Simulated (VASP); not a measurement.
The system is Ti4Bi2Te.

```
Ti Bi Te
1.0
     3.95815    0.00000    0.00000
     0.00000    3.95815    0.00000
     0.00000    0.00000   10.10162
Ti Bi Te
4 2 1
Direct
  0.50000 0.50000 0.00000
  0.00000 0.00000 0.00000
  0.50000 0.00000 0.33311
  0.00000 0.50000 0.66689
  0.50000 0.00000 0.76585
  0.00000 0.50000 0.23415
  0.50000 0.50000 0.50000
```

The cell was generated, and may not be a known phase.

| Item | Value |
| --- | --- |
| Program | VASP 6.6.1 |
| Task | relaxation of cell and atoms |
| Functional | PBE |
| Potentials or basis | VASP PAW PBE potentials, release 64 (Ti_sv, Bi_d, Te) |
| Cutoff | 600 eV |
| k mesh | 4 × 4 × 2 |
| Occupations | gaussian, width 0.2 eV |
| Spin | no spin polarisation |

At the start: pressure 1.6 GPa; volume 22.61 Å³/atom.

Problem. Where does the relaxation end?

Solution. Over 11 steps the energy falls by 172.5 meV/atom and the volume is 22.49 Å³/atom (-0.5 %); space group P-4m2 (No. 115, to 0.1 Å) before and after.

The path:
```
step  energy change (eV)  largest force (eV/Å)  pressure (GPa)  volume (Å³)
   1              0.0000                2.4318            1.64       158.26
   2             -0.5892                1.3446           -2.30       163.59
   3             -0.7776                0.7397           -4.86       168.42
   4             -1.1292                0.3739           -0.02       156.83
   5             -1.1368                0.2899            1.08       154.94
   6             -1.1830                0.1488            0.85       155.54
   7             -1.1980                0.1648            0.70       156.01
   8             -1.1988                0.2171            0.65       156.13
   9             -1.2039                0.0788           -0.61       158.32
  10             -1.2045                0.1141           -0.26       157.76
  11             -1.2077                0.0562           -0.17       157.42
```

Final structure:
```
Ti Bi Te
1.0
     3.93791    0.00000    0.00000
     0.00000    3.93791    0.00000
     0.00000    0.00000   10.15174
Ti Bi Te
4 2 1
Direct
  0.50000 0.50000 0.00000
  0.00000 0.00000 0.00000
  0.50000 0.00000 0.29382
  0.00000 0.50000 0.70618
  0.50000 0.00000 0.78829
  0.00000 0.50000 0.21171
  0.50000 0.50000 0.50000
```

Caveat: the k points lie up to 0.40 Å⁻¹ apart in the final cell, too coarse for converged energies and pressures of a metal; the relaxation stopped at a loose force limit of 0.08 eV/Å, so its end isn't a converged minimum.

The PBE cell relaxation behind this (7 atoms in its input) took 37 min of wall time on one MPI rank of Intel Xeon 6975P-C (Granite Rapids). Launch command: `mpirun -np 1 vasp_std > vasp.out`. The host was shared, so the time is rough.
